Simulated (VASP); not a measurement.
A run of VASP 6.6.1 is set up as follows.

File POSCAR:

```
SrVO3
1.0
    3.8403766576      0.0000000000      0.0000000000
    0.0000000000      3.8403766576      0.0000000000
    0.0000000000      0.0000000000      3.8403766576
Sr V O
1 1 3
Direct
    0.5000000000      0.5000000000      0.5000000000
    0.0000000000      0.0000000000      0.0000000000
    0.5000000000      0.0000000000      0.0000000000
    0.0000000000      0.5000000000      0.0000000000
    0.0000000000      0.0000000000      0.5000000000
```

File INCAR.step1:

```
SYSTEM = SrVO3
PREC = Accurate
ENCUT = 520
ISMEAR = 0
SIGMA = 0.05
LREAL = .False.
LASPH = .True.
NELM = 100
NBANDS = 28
GGA = PE
ALGO = Normal
EDIFF = 1E-4
LWAVE = .True.
LCHARG = .False.
```

INCAR.step2

```
SYSTEM = SrVO3
PREC = Accurate
ENCUT = 520
EDIFF = 1E-7
ISMEAR = 0
SIGMA = 0.05
LREAL = .False.
LASPH = .True.
NELM = 100
ALGO = Normal
ISIF = 2
LWAVE = .False.
LCHARG = .True.
METAGGA = R2SCAN
LMIXTAU = .True.
LELF = .True.
LVHAR = .True.
NBANDS = 28
ISTART = 1
```

The input KPOINTS:

```
Automatic mesh
0
Gamma
  8 8 8
  0 0 0
```

Potentials or basis: VASP PAW PBE potentials, release 64 (Sr_sv, V_sv, O).

Command:

```bash
$ cat potpaw_PBE.64/Sr_sv/POTCAR potpaw_PBE.64/V_sv/POTCAR potpaw_PBE.64/O/POTCAR > POTCAR
$ cp INCAR.step1 INCAR
$ mpirun -np 1 vasp_std > vasp.out
$ cp INCAR.step2 INCAR
$ mpirun -np 1 vasp_std > vasp.out
```

(1) What does it give for the pressure?

Answers

(1) -1.0 GPa.

Caveat: the PAW data sets were made with another functional, which shifts forces and pressure a little; an odd number of electrons without spin polarisation forces a metal; a magnetic or distorted state may lie lower; the run has no spin polarisation.

Timing: the r2SCAN single point behind this (5 atoms in its input) took 1.7 min of wall time on one MPI rank of Intel Xeon 6975P-C (Granite Rapids). The host was shared with other jobs, which can slow a run.
